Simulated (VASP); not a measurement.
Write the native input for VASP 6.6.1 that does the following.

```yaml
Task: single point
Functional: PBE
Potentials_or_basis: VASP PAW PBE potentials, release 64 (In_d, P)
Cutoff: 520 eV
k_mesh: 18 × 18 × 18
Occupations: gaussian, width 0.15 eV
Spin: no spin polarisation
Dipole_correction: no
Further_INCAR_settings: ALGO = Normal; EDIFF = 1e-06; NBANDS = 16
```

The structure of InP lies in POSCAR:

```
InP
1.0
    0.0000000000      2.7516003398      2.8809668312
    2.6779140728      0.0000000000      2.8809668312
    2.6779140728      2.7516003398      0.0000000000
In P
1 1
Direct
    0.0000000000      0.0000000000      0.0000000000
    0.5000000000      0.5000000000      0.5000000000
```

This cell differs from its parent crystal: strain +e along x and -e along y -0.0133, strain +e along z and -e/2 along x and y +0.0400.

One way to write it, as run:

INCAR

```
PREC = Accurate ; ENCUT = 520
EDIFF = 1E-6 ; ISMEAR = 0
SIGMA = 0.15 ; LREAL = F
LASPH = T ; NELM = 100
ALGO = Normal ; ISIF = 2
LWAVE = F ; LCHARG = F
GGA = PE ; NBANDS = 16
```

KPOINTS

```
Automatic mesh
0
Gamma
  18 18 18
```

Potentials or basis: VASP PAW PBE potentials, release 64 (In_d, P).

Run with:

```console
$ cat potpaw_PBE.64/In_d/POTCAR potpaw_PBE.64/P/POTCAR > POTCAR
$ mpirun -np 1 vasp_std > vasp.out
```

It gave:

```yaml
Pressure: 0.6 GPa
Band_gap_on_the_k_mesh: zero (bands 9 and 10 overlap by 2.60 eV)
```

Caveat: the cell differs from its parent crystal (strain +e along x and -e along y -0.0133, strain +e along z and -e/2 along x and y +0.0400); the stress differs along the axes, from -3 to 4 GPa; spin-orbit coupling is left out, which moves the levels of the heavy elements.

It took 12 min on 1 thread of Intel(R) Xeon(R) Platinum 8259CL CPU @ 2.50GHz (Skylake/Cascade Lake), on a shared host, peak memory 0.64 GiB.
